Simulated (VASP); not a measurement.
# W12O in VASP: further runs

W12O is run at these levels: PBE; tasks: single point.

Program: VASP 6.6.1. These are calculated values, not measurements. Logs are shortened: lines on timing, memory, paths and dates and some standing lists are left out, and cuts for length are marked.

## Step 1: The cell of the first run

The cell holds a slab with vacuum, 13 atoms: a = 5.514 Å, b = 5.514 Å, c = 21.356 Å, α = 90.00°, β = 90.00°, γ = 109.47°.

## Step 2: Single point, PBE

Contents of INCAR:

```
SYSTEM = W12O
  ALGO = Normal
  DIPOL = 0.5 0.5 0.306
  EDIFF = 1E-7
  ENCUT = 520
  GGA = PE
  IDIPOL = 3
  ISIF = 2
  ISMEAR = 0
  LASPH = .TRUE.
  LCHARG = .FALSE.
  LDIPOL = .TRUE.
  LREAL = .FALSE.
  LWAVE = .FALSE.
  NBANDS = 99
  NELM = 100
  PREC = Accurate
  SIGMA = 0.1
```

Contents of KPOINTS:

```
k-points
0
G
  5 5 1
  0 0 0
```

Contents of POSCAR:

```
W12O
1.0
    5.5140853207      0.0000000000      0.0000000000
   -1.8380284402      5.1987294965      0.0000000000
    0.0000000000      0.0000000000     21.3560050645
W O
12 1
Direct
    0.2500000000      0.2500000000      0.1873009483
    0.2500000000      0.7500000000      0.1873009483
    0.7500000000      0.2500000000      0.1873009483
    0.7500000000      0.7500000000      0.1873009483
    0.0000000000      0.0000000000      0.2892877541
    0.0000000000      0.5000000000      0.2892877541
    0.5000000000      0.0000000000      0.2892877541
    0.5000000000      0.5000000000      0.2892877541
    0.2500000000      0.2500000000      0.3912719181
    0.2500000000      0.7500000000      0.3912719181
    0.7500000000      0.2500000000      0.3912719181
    0.7500000000      0.7500000000      0.3912719181
    0.5000000000      0.5000000000      0.5050572442
```

Potentials or basis: VASP PAW PBE potentials, release 64 (W_sv, O).

On the command line:

```sh
$ cat potpaw_PBE.64/W_sv/POTCAR potpaw_PBE.64/O/POTCAR > POTCAR
$ mpirun -np 1 vasp_std > vasp.out
```

OUTCAR:

```text
SYSTEM = W12O
   EDIFF = 1E-7
   ENCUT = 520
   GGA = PE
   ISIF = 2
   ISMEAR = 0
   LASPH = .TRUE.
   LREAL = .FALSE.
   NELM = 100
   PREC = Accurate

 ion  position               nearest neighbor table
   1  0.250  0.250  0.187-   5 2.70   8 2.70   3 2.76   3 2.76   2 2.76   2 2.76   7 3.13   6 3.13
                             4 3.18   4 3.18
   2  0.250  0.750  0.187-   6 2.70   7 2.70   4 2.76   4 2.76   1 2.76   1 2.76   5 3.13   8 3.13
                             3 3.18   3 3.18
   3  0.750  0.250  0.187-   6 2.70   7 2.70   1 2.76   1 2.76   4 2.76   4 2.76   5 3.13   8 3.13
                             2 3.18   2 3.18
   4  0.750  0.750  0.187-   5 2.70   8 2.70   2 2.76   2 2.76   3 2.76   3 2.76   7 3.13   6 3.13
                             1 3.18   1 3.18
   5  0.000  0.000  0.289-   9 2.70  12 2.70   1 2.70   4 2.70   7 2.76   7 2.76   6 2.76   6 2.76
                            11 3.13  10 3.13   3 3.13   2 3.13   8 3.18   8 3.18
   6  0.000  0.500  0.289-  10 2.70  11 2.70   2 2.70   3 2.70   8 2.76   8 2.76   5 2.76   5 2.76
                             9 3.13  12 3.13   1 3.13   4 3.13   7 3.18   7 3.18
   7  0.500  0.000  0.289-  10 2.70  11 2.70   2 2.70   3 2.70   5 2.76   5 2.76   8 2.76   8 2.76
                             9 3.13  12 3.13   1 3.13   4 3.13   6 3.18   6 3.18
   8  0.500  0.500  0.289-   9 2.70  12 2.70   1 2.70   4 2.70   6 2.76   6 2.76   7 2.76   7 2.76
                            11 3.13  10 3.13   3 3.13   2 3.13   5 3.18   5 3.18
   9  0.250  0.250  0.391-   5 2.70   8 2.70  11 2.76  11 2.76  10 2.76  10 2.76   7 3.13   6 3.13
                            12 3.18  12 3.18
  10  0.250  0.750  0.391-   6 2.70   7 2.70  12 2.76  12 2.76   9 2.76   9 2.76   5 3.13   8 3.13
                            11 3.18  11 3.18
  11  0.750  0.250  0.391-   6 2.70   7 2.70   9 2.76   9 2.76  12 2.76  12 2.76   5 3.13   8 3.13
                            10 3.18  10 3.18
  12  0.750  0.750  0.391-   5 2.70   8 2.70  10 2.76  10 2.76  11 2.76  11 2.76   7 3.13   6 3.13
                             9 3.18   9 3.18
  13  0.500  0.500  0.505-

  LATTYP: Found a base centered orthorhombic cell.
 ALAT       =     6.3671172886
 B/A-ratio  =     1.4142135624
 C/A-ratio  =     3.3541089470

  Lattice vectors:

 A1 = (   5.5140853207,   0.0000000000,   0.0000000000)
 A2 = (  -1.8380284402,   5.1987294965,   0.0000000000)
 A3 = (   0.0000000000,   0.0000000000,  21.3560050645)

Analysis of symmetry for initial positions (statically):
=====================================================================
 Subroutine PRICEL returns:
 Original cell was already a primitive cell.

 Routine SETGRP: Setting up the symmetry group for a
 base centered orthorhombic supercell.

 Subroutine GETGRP returns: Found  4 space group operations
 (whereof  4 operations were pure point group operations)
 out of a pool of  8 trial point group operations.

[... 146 lines left out ...]
   LHFCALC =     F    Hartree Fock is set to
   AEXX    =    0.0000 exact exchange contribution
   IVDW    =     0    specifies the selected vdW correction
   LEPSILON=     F    determine dielectric tensor
   LRPA    =     F    only Hartree local field effects (RPA)
 non-spin polarized calculation
 Gauss-broadening in eV      SIGMA  =   0.10
  energy-cutoff  :      520.00
  volume of cell :      612.20
 maximum number of plane-waves:     16503
 NGX is ok and might be reduce to    42

 dipolmoment           0.000000      0.000000     -0.015850 electrons x Angstroem

 number of electron     174.0000025 magnetization

 dipolmoment           0.000000      0.000000      0.362299 electrons x Angstroem

 Free energy of the ion-electron system (eV)
  ---------------------------------------------------
  ext. energy  EPLUGINS =         0.00000000
  ---------------------------------------------------
  free energy    TOTEN  =      -147.53131459 eV

  energy without entropy =     -147.45352878  energy(sigma->0) =     -147.49242169

 E-fermi :  -0.3800     XC(G=0):  -5.4228

 val. band max:       -0.3822044073   @ k =  -0.4000   0.4000   0.0000
 cond. band min:      -0.3745702031   @ k =   0.4000   0.2000   0.0000
 fundamental gap:      0.0076342041
 Fermi energy:        -0.3799965133

 k-point     1 :       0.0000    0.0000    0.0000
  band No.  band energies     occupation
      1     -74.5416      2.00000
      2     -74.4589      2.00000
      3     -74.4533      2.00000
      4     -74.4396      2.00000
      5     -74.4376      2.00000
      6     -74.4143      2.00000
[... 907 lines left out ...]
     98       0.9091      0.00000
     99       0.9267      0.00000

------------------------ aborting loop because EDIFF is reached ----------------------------------------

 vacuum level on the upper side and lower side of the slab       (xc-potential included)         1.049        -1.161

  FORCE on cell =-STRESS in cart. coord.  units (eV):
  Direction    XX          YY          ZZ          XY          YZ          ZX
  --------------------------------------------------------------------------------------
  -------------------------------------------------------------------------------------
  Total      -13.1259410    -15.2078282     -8.8616207     -2.9442330      0.0000000      0.0000000
  in kB      -34.3518644    -39.8003656    -23.1917233     -7.7053443      0.0000000      0.0000000
  external PRESSURE =     -32.4479845 kB  Pullay stress =       0.0000000 kB

 VOLUME and BASIS-vectors are now :
 -----------------------------------------------------------------------------
  energy-cutoff  :      520.00
  volume of cell :      612.20
      direct lattice vectors                 reciprocal lattice vectors
     5.514085321  0.000000000  0.000000000     0.181353741  0.064118230  0.000000000
    -1.838028440  5.198729497  0.000000000     0.000000000  0.192354690  0.000000000
     0.000000000  0.000000000 21.356005064     0.000000000  0.000000000  0.046825237

 POSITION                                       TOTAL-FORCE (eV/Angst)
 -----------------------------------------------------------------------------------
      0.91901      1.29968      4.00000        -0.079867     -0.112949      0.109031
      0.00000      3.89905      4.00000        -0.011834      0.008368     -0.173127
      3.67606      1.29968      4.00000         0.011834     -0.008368     -0.173127
      2.75704      3.89905      4.00000         0.079867      0.112949      0.109031
      0.00000      0.00000      6.17803        -0.000000      0.000000     -0.364810
     -0.91901      2.59936      6.17803        -0.000000      0.000000      0.057192
      2.75704      0.00000      6.17803        -0.000000      0.000000      0.057192
      1.83803      2.59936      6.17803        -0.000000      0.000000     -0.146029
      0.91901      1.29968      8.35601         0.153487      0.217064      1.556362
      0.00000      3.89905      8.35601        -0.047630      0.033679      0.791208
      3.67606      1.29968      8.35601         0.047630     -0.033679      0.791208
      2.75704      3.89905      8.35601        -0.153487     -0.217064      1.556362
      1.83803      2.59936     10.78601        -0.000000      0.000000     -4.170493
 -----------------------------------------------------------------------------------
    total drift:                               -0.000000     -0.000000     -0.000269

  FREE ENERGIE OF THE ION-ELECTRON SYSTEM (eV)
  ---------------------------------------------------
  free  energy   TOTEN  =      -147.5313145948 eV

  energy  without entropy=     -147.4535287814  energy(sigma->0) =     -147.49242169

 vacuum level on the upper side and lower side of the slab         6.771         4.501
```

OSZICAR:

```text
N       E                     dE             d eps       ncg     rms          rms(c)
DAV:   1     0.219540682474E+04    0.21954E+04   -0.10787E+05  2270   0.166E+03
DAV:   2    -0.428543476462E+02   -0.22383E+04   -0.22048E+04  2001   0.517E+02
DAV:   3    -0.153369107685E+03   -0.11051E+03   -0.10618E+03  2193   0.110E+02
[... 40 lines left out ...]
DAV:  44    -0.147531313555E+03   -0.81371E-06   -0.34075E-08  1108   0.535E-04    0.495E-04
DAV:  45    -0.147531314197E+03   -0.64238E-06   -0.17958E-08  1084   0.390E-04    0.518E-04
DAV:  46    -0.147531314367E+03   -0.16959E-06   -0.46029E-09  1044   0.298E-04    0.657E-04
DAV:  47    -0.147531314507E+03   -0.14014E-06   -0.11181E-08  1044   0.272E-04    0.244E-04
DAV:  48    -0.147531314595E+03   -0.87948E-07   -0.31296E-09  1052   0.158E-04
   1 F= -.14753131E+03 E0= -.14749242E+03  d E =-.777858E-01
```

It took 72 min on 1 thread of Intel Xeon 8259CL, shared host; peak memory 0.81 GiB.

What came out:

```yaml
Free_energy: -147.5313 eV
Largest_force: 4.170 eV/Å
Band_gap_on_the_k_mesh: zero (bands 87 and 88 overlap by 1.16 eV)
```

Forces on the atoms (eV/Å):
```
W   -0.080 -0.113  0.109
W   -0.012  0.008 -0.173
W    0.012 -0.008 -0.173
W    0.080  0.113  0.109
W    0.000  0.000 -0.365
W    0.000  0.000  0.057
W    0.000  0.000  0.057
W    0.000  0.000 -0.146
W    0.153  0.217  1.556
W   -0.048  0.034  0.791
W    0.048 -0.034  0.791
W   -0.153 -0.217  1.556
O    0.000  0.000 -4.170
```

Levels at points of the mesh, in eV from the Fermi level:
```csv
k point,band 83,band 84,band 85,band 86,band 87,band 88,band 89,band 90,band 91,band 92
"(0.00, 0.00, 0.00)",-0.02,0.04,0.36,0.55,0.76,1.19,1.41,1.59,1.60,1.63
```

Caveat: spin-orbit coupling is left out, which moves the levels of the heavy elements.

## Step 3: Single point, PBE

Contents of INCAR:

```
  PREC = Accurate
  ENCUT = 520
  EDIFF = 1E-6
  ISMEAR = 0
  SIGMA = 0.1
  LREAL = F
  LASPH = T
  NELM = 80
  ALGO = Normal
  ISIF = 2
  LWAVE = F
  LCHARG = F
  LDIPOL = T
  IDIPOL = 3
  DIPOL = 0.5 0.5 0.309
  GGA = PE
  NBANDS = 99
```

Contents of KPOINTS:

```
regular mesh
0
Gamma
  5 5 1
```

Changes to POSCAR since step 2:

```diff
@@ -20,2 +20,2 @@
     0.7500000000      0.7500000000      0.3912719181
-    0.5000000000      0.5000000000      0.5050572442
+    0.2500000000      0.2500000000      0.5471999575
```

Potentials or basis: VASP PAW PBE potentials, release 64 (W_sv, O).

On the command line:

```sh
$ cat potpaw_PBE.64/W_sv/POTCAR potpaw_PBE.64/O/POTCAR > POTCAR
$ mpirun -np 1 vasp_std > vasp.out
```

Wall time 62 min (1 thread of Intel Xeon Platinum 8259CL at 2.50GHz (Skylake/Cascade Lake), shared host); peak memory 0.82 GiB.

It converged, with:

```
Free energy            : -145.0764 eV
Largest force          : 1.722 eV/Å
Band gap on the k mesh : zero (bands 87 and 88 overlap by 1.06 eV)
```

Forces on the atoms (eV/Å):
```
W    0.000  0.000 -0.029
W    0.000  0.000 -0.099
W    0.000  0.000 -0.099
W    0.000  0.000 -0.024
W   -0.034 -0.049 -0.062
W    0.016 -0.011  0.046
W   -0.016  0.011  0.046
W    0.034  0.049 -0.062
W    0.000  0.000  1.614
W    0.000  0.000  0.226
W    0.000  0.000  0.226
W    0.000  0.000 -0.062
O    0.000  0.000 -1.722
```

Levels at points of the mesh, in eV from the Fermi level:
| k point | band 85 | band 86 | band 87 | band 88 | band 89 | band 90 |
| --- | --- | --- | --- | --- | --- | --- |
| (0.00, 0.00, 0.00) | 0.17 | 0.46 | 0.78 | 1.12 | 1.44 | 1.47 |

Caveat: spin-orbit coupling is left out, which moves the levels of the heavy elements.
